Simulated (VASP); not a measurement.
# Sb3Se2 (R-3c) in VASP: single point with PBE

Aim: the single point of Sb3Se2 with PBE.

Program: VASP 6.6.1. These are calculated values, not measurements. Logs are shortened: lines on timing, memory, paths and dates and some standing lists are left out, and cuts for length are marked.

## 1. The cell of the first run

Symmetry: R-3c, No. 167, trigonal system. The conventional cell has a = 8.135 Å, b = 8.135 Å, c = 14.633 Å, α = 90.00°, β = 90.00°, γ = 120.00°. Sb (site symmetry 2) has 4 Se at 2.82 to 3.18 Å and 6 Sb at 3.61 to 3.67 Å within 3.7 Å. Within 3.9 Å of Se (site symmetry 3) lie 6 Sb at 2.82 to 3.18 Å and 2 Se at 3.50 to 3.81 Å.

The cell was generated, and may not be a known phase.

## 2. Single point, PBE

The input, INCAR:

```
SYSTEM = Sb3Se2
PREC = Accurate
ENCUT = 500
EDIFF = 1E-6
ISMEAR = 0
SIGMA = 0.2
LREAL = .False.
LASPH = .True.
NELM = 120
ALGO = Normal
ISIF = 2
LWAVE = .False.
LCHARG = .True.
GGA = PE
LELF = .True.
LVHAR = .True.
NBANDS = 38
GGA_COMPAT = .False.
```

The input, KPOINTS:

```
Automatic mesh
0
Gamma
  3 3 3
  0 0 0
```

The input, POSCAR:

```
Sb3Se2
1.0
    4.0673426388      2.3482813674      4.8775172130
   -4.0673426388      2.3482813674      4.8775172130
    0.0000000000     -4.6965627348      4.8775172130
Sb Se
6 4
Direct
    0.5767875491      0.9232124509      0.2500000000
    0.2500000000      0.5767875491      0.9232124509
    0.9232124509      0.2500000000      0.5767875491
    0.4232124509      0.0767875491      0.7500000000
    0.7500000000      0.4232124509      0.0767875491
    0.0767875491      0.7500000000      0.4232124509
    0.3697461674      0.3697461674      0.3697461674
    0.1302538326      0.1302538326      0.1302538326
    0.6302538326      0.6302538326      0.6302538326
    0.8697461674      0.8697461674      0.8697461674
```

Potentials or basis: VASP PAW PBE potentials, release 64 (Sb, Se).

On the command line:

```sh
> cat potpaw_PBE.64/Sb/POTCAR potpaw_PBE.64/Se/POTCAR > POTCAR
> mpirun -np 1 vasp_std > vasp.out
```

OUTCAR:

```text
SYSTEM = Sb3Se2
   PREC = Accurate
   ENCUT = 500
   EDIFF = 1E-6
   ISMEAR = 0
   LREAL = .False.
   LASPH = .True.
   NELM = 120
   ISIF = 2
   GGA = PE

 ion  position               nearest neighbor table
   1  0.577  0.923  0.250-   9 2.82  10 2.82   7 3.18   8 3.18   4 3.61   4 3.61   6 3.67   5 3.67
                             5 3.67   6 3.67
   2  0.250  0.577  0.923-  10 2.82   9 2.82   7 3.18   8 3.18   5 3.61   5 3.61   4 3.67   6 3.67
                             6 3.67   4 3.67
   3  0.923  0.250  0.577-   9 2.82  10 2.82   7 3.18   8 3.18   6 3.61   6 3.61   4 3.67   5 3.67
                             5 3.67   4 3.67
   4  0.423  0.077  0.750-   7 2.82   8 2.82   9 3.18  10 3.18   1 3.61   1 3.61   2 3.67   3 3.67
                             2 3.67   3 3.67
   5  0.750  0.423  0.077-   8 2.82   7 2.82   9 3.18  10 3.18   2 3.61   2 3.61   1 3.67   3 3.67
                             3 3.67   1 3.67
   6  0.077  0.750  0.423-   7 2.82   8 2.82   9 3.18  10 3.18   3 3.61   3 3.61   1 3.67   2 3.67
                             2 3.67   1 3.67
   7  0.370  0.370  0.370-   6 2.82   4 2.82   5 2.82   1 3.18   3 3.18   2 3.18
   8  0.130  0.130  0.130-   5 2.82   4 2.82   6 2.82   1 3.18   3 3.18   2 3.18
   9  0.630  0.630  0.630-   3 2.82   1 2.82   2 2.82   4 3.18   5 3.18   6 3.18
  10  0.870  0.870  0.870-   2 2.82   1 2.82   3 2.82   4 3.18   5 3.18   6 3.18

  LATTYP: Found a trigonal (rhomboedric) cell.
 ALAT       =     6.7711059425
 COS(alpha) =     0.2783405602

  Lattice vectors:

 A1 = (   4.0673426388,   2.3482813674,   4.8775172130)
 A2 = (  -4.0673426388,   2.3482813674,   4.8775172130)
 A3 = (   0.0000000000,  -4.6965627348,   4.8775172130)

Analysis of symmetry for initial positions (statically):
=====================================================================
 Subroutine PRICEL returns:
 Original cell was already a primitive cell.

 Routine SETGRP: Setting up the symmetry group for a
 trigonal (rhombohedral) supercell.

 Subroutine GETGRP returns: Found 12 space group operations
 (whereof  6 operations were pure point group operations)
 out of a pool of 12 trial point group operations.

The static configuration has the point symmetry S_6 .
 The point group associated with its full space group is D_3d.

Analysis of symmetry for dynamics (positions and initial velocities):
=====================================================================
 Subroutine PRICEL returns:
 Original cell was already a primitive cell.

 Routine SETGRP: Setting up the symmetry group for a
 trigonal (rhombohedral) supercell.

 Subroutine GETGRP returns: Found 12 space group operations
 (whereof  6 operations were pure point group operations)
 out of a pool of 12 trial point group operations.

The dynamic configuration has the point symmetry S_6 .
 The point group associated with its full space group is D_3d.

 Subroutine INISYM returns: Found 12 space group operations
 (whereof  6 operations are pure point group operations),
 and found     1 'primitive' translations

----------------------------------------------------------------------------------------

                                     Primitive cell

  volume of cell :     279.5188

  direct lattice vectors                    reciprocal lattice vectors
     4.067342639  2.348281367  4.877517213     0.122930386  0.070973891  0.068340781
    -4.067342639  2.348281367  4.877517213    -0.122930386  0.070973891  0.068340781
     0.000000000 -4.696562735  4.877517213     0.000000000 -0.141947783  0.068340781

  length of vectors
     6.771105943  6.771105943  6.771105943     0.157542487  0.157542487  0.157542487

  position of ions in fractional coordinates (direct lattice)
     0.576787549  0.923212451  0.250000000
     0.250000000  0.576787549  0.923212451
     0.923212451  0.250000000  0.576787549
     0.423212451  0.076787549  0.750000000
     0.750000000  0.423212451  0.076787549
     0.076787549  0.750000000  0.423212451
     0.369746167  0.369746167  0.369746167
     0.130253833  0.130253833  0.130253833
     0.630253833  0.630253833  0.630253833
     0.869746167  0.869746167  0.869746167

  ion indices of the primitive-cell ions
   primitive index   ion index
                 1           1
                 2           2
                 3           3
                 4           4
                 5           5
                 6           6
                 7           7
                 8           8
                 9           9
                10          10

----------------------------------------------------------------------------------------

 KPOINTS: Automatic mesh

Automatic generation of k-mesh.
 Grid dimensions read from file:
 generate k-points for:    3    3    3

 Generating k-lattice:

  Cartesian coordinates                     Fractional coordinates (reciprocal lattice)
     0.040976795  0.023657964  0.022780260     0.333333333  0.000000000  0.000000000
    -0.040976795  0.023657964  0.022780260     0.000000000  0.333333333  0.000000000
     0.000000000 -0.047315928  0.022780260     0.000000000  0.000000000  0.333333333

  Length of vectors
     0.052514162  0.052514162  0.052514162

  Shift w.r.t. Gamma in fractional coordinates (k-lattice)
     0.000000000  0.000000000  0.000000000

 Subroutine IBZKPT returns following result:
 ===========================================

 Found      6 irreducible k-points:

 Following reciprocal coordinates:
            Coordinates               Weight
  0.000000  0.000000  0.000000      1.000000
  0.333333  0.000000  0.000000      6.000000
  0.333333  0.333333  0.000000      6.000000
 -0.333333  0.333333  0.000000      6.000000
  0.333333  0.333333  0.333333      2.000000
 -0.333333  0.333333  0.333333      6.000000
   k-points           NKPTS =      6   k-points in BZ     NKDIM =      6   number of bands    NBANDS=     38
   number of dos      NEDOS =    301   number of ions     NIONS =     10
   total plane-waves  NPLWV = 125000
   dimension x,y,z NGX =    50 NGY =   50 NGZ =   50
   dimension x,y,z NGXF=   100 NGYF=  100 NGZF=  100
   ions per type =               6   4
   NGX,Y,Z   is equivalent  to a cutoff of  12.28, 12.28, 12.28 a.u.
   NGXF,Y,Z  is equivalent  to a cutoff of  24.55, 24.55, 24.55 a.u.
 SYSTEM =  Sb3Se2
   PREC   = accura    normal or accurate (medium, high low for compatibility)
   ISTART =      0    job   : 0-new  1-cont  2-samecut
   ICHARG =      2    charge: 1-file 2-atom 10-const
   ISPIN  =      1    spin polarized calculation?
   LNONCOLLINEAR =      F non collinear calculations
   LSORBIT =      F    spin-orbit coupling
   LASPH  =      T    aspherical Exc in radial PAW
   ENCUT  =  500.0 eV  36.75 Ry    6.06 a.u.  12.35 12.35 12.35*2*pi/ulx,y,z
   NELM   =    120;   NELMIN=  2; NELMDL= -5     # of ELM steps
   EDIFF  = 0.1E-05   stopping-criterion for ELM
   LREAL  =      F    real-space projection
   EDIFFG = 0.1E-04   stopping-criterion for IOM
   NSW    =      0    number of steps for IOM
   IBRION =     -1    ionic relax: 0-MD 1-quasi-New 2-CG
   NFREE  =      0    steps in history (QN), initial steepest desc. (CG)
   ISIF   =      2    stress and relaxation
   ISYM   =      2    0-nonsym 1-usesym 2-fastsym
   POTIM  = 0.5000    time-step for ionic-motion
   TEBEG  =    0.0;   TEEND  =   0.0 temperature during run
   PSTRESS=    0.0 pullay stress
   NELECT =      54.0000    total number of electrons
   NUPDOWN=      -1.0000    fix difference up-down
   EMIN   =  10.00;   EMAX   =-10.00  energy-range for DOS
   EFERMI =   0.00;   METHOD = LEGACY
   ISMEAR =     0;   SIGMA  =   0.20  broadening in eV -4-tet -1-fermi 0-gaus
   EFERMI_NEDOS =   21; number of points for ismear=-14 and -15
   IALGO  =     38    algorithm
   IMIX   =      4    mixing-type and parameters
     AMIX     =   0.40;   BMIX     =  1.00
     AMIX_MAG =   1.60;   BMIX_MAG =  1.00
  volume/ion in A,a.u.               =      27.95       188.63
  Fermi-wavevector in a.u.,A,eV,Ry     =   0.946388  1.788413 12.186054  0.895650
  Thomas-Fermi vector in A             =   2.074381
   LORBIT       =      0    0 simple, 1 ext, 2 COOP (PROOUT), +10 PAW based schemes
   GGA     = PE    functional components
   LHFCALC =     F    Hartree Fock is set to
   AEXX    =    0.0000 exact exchange contribution
   IVDW    =     0    specifies the selected vdW correction
   LEPSILON=     F    determine dielectric tensor
   LRPA    =     F    only Hartree local field effects (RPA)
 non-spin polarized calculation
 Gauss-broadening in eV      SIGMA  =   0.20
  energy-cutoff  :      500.00
  volume of cell :      279.52
 maximum number of plane-waves:      7115
 NGX is ok and might be reduce to    50

 number of electron      53.9999995 magnetization

 Free energy of the ion-electron system (eV)
  ---------------------------------------------------
  ext. energy  EPLUGINS =         0.00000000
  ---------------------------------------------------
  free energy    TOTEN  =       -36.30876907 eV

  energy without entropy =      -36.19698915  energy(sigma->0) =      -36.25287911

 E-fermi :   6.0133     XC(G=0):  -9.5876

 val. band max:        5.9658838844   @ k =   0.3333   0.3333   0.3333
 cond. band min:       6.0381508242   @ k =   0.3333   0.3333   0.0000
 fundamental gap:      0.0722669398
 Fermi energy:         6.0133046823

 k-point     1 :       0.0000    0.0000    0.0000
  band No.  band energies     occupation
      1      -8.4428      2.00000
      2      -7.4902      2.00000
      3      -7.3399      2.00000
      4      -7.0898      2.00000
      5      -3.6150      2.00000
      6      -3.6150      2.00000
[... 30 lines left out ...]
     37       9.2901      0.00000
     38       9.2909      0.00000
[... 203 lines left out ...]
     37       8.5267      0.00000
     38       8.5827      0.00000

------------------------ aborting loop because EDIFF is reached ----------------------------------------

  FORCE on cell =-STRESS in cart. coord.  units (eV):
  Direction    XX          YY          ZZ          XY          YZ          ZX
  --------------------------------------------------------------------------------------
  -------------------------------------------------------------------------------------
  Total        0.1455986      0.1455986      0.6509903      0.0000000      0.0000000      0.0000000
  in kB        0.8345586      0.8345586      3.7314202      0.0000000      0.0000000      0.0000000
  external PRESSURE =       1.8001792 kB  Pullay stress =       0.0000000 kB

 VOLUME and BASIS-vectors are now :
 -----------------------------------------------------------------------------
  energy-cutoff  :      500.00
  volume of cell :      279.52
      direct lattice vectors                 reciprocal lattice vectors
     4.067342639  2.348281367  4.877517213     0.122930386  0.070973891  0.068340781
    -4.067342639  2.348281367  4.877517213    -0.122930386  0.070973891  0.068340781
     0.000000000 -4.696562735  4.877517213     0.000000000 -0.141947783  0.068340781

 POSITION                                       TOTAL-FORCE (eV/Angst)
 -----------------------------------------------------------------------------------
     -1.40903      2.34828      8.53566         0.048655     -0.000000     -0.000000
     -1.32916     -2.39440      8.53566        -0.024327      0.042136     -0.000000
      2.73819      0.04611      8.53566        -0.024327     -0.042136     -0.000000
      1.40903     -2.34828      6.09690        -0.048655     -0.000000     -0.000000
      1.32916      2.39440      6.09690         0.024327     -0.042136     -0.000000
     -2.73819     -0.04611      6.09690         0.024327      0.042136     -0.000000
      0.00000      0.00000      5.41033         0.000000     -0.000000      0.038402
      0.00000      0.00000      1.90595         0.000000     -0.000000     -0.038402
      0.00000      0.00000      9.22222         0.000000     -0.000000     -0.038402
      0.00000      0.00000     12.72661         0.000000     -0.000000      0.038402
 -----------------------------------------------------------------------------------
    total drift:                                0.000000     -0.000000      0.000000

  FREE ENERGIE OF THE ION-ELECTRON SYSTEM (eV)
  ---------------------------------------------------
  free  energy   TOTEN  =       -36.3087690739 eV

  energy  without entropy=      -36.1969891497  energy(sigma->0) =      -36.25287911
```

Run time: 73 s. Hardware: 1 thread of Intel Xeon 8481C, shared host; peak memory 0.35 GiB.

What came out:

```
Free energy            : -36.3088 eV
Pressure               : 0.2 GPa
Largest force          : 0.049 eV/Å
Band gap on the k mesh : zero (bands 27 and 28 overlap by 0.39 eV)
```

Forces on the atoms (eV/Å):
```
Sb   0.049  0.000  0.000
Sb  -0.024  0.042  0.000
Sb  -0.024 -0.042  0.000
Sb  -0.049  0.000  0.000
Sb   0.024 -0.042  0.000
Sb   0.024  0.042  0.000
Se   0.000  0.000  0.038
Se   0.000  0.000 -0.038
Se   0.000  0.000 -0.038
Se   0.000  0.000  0.038
```

Stress tensor (GPa, compression positive):
```
0.08 0.00 0.00
0.00 0.08 0.00
0.00 0.00 0.37
```

Caveat: spin-orbit coupling is left out, which moves the levels of the heavy elements.

The gap in the log of VASP goes by the Fermi energy; the results here count the filled bands.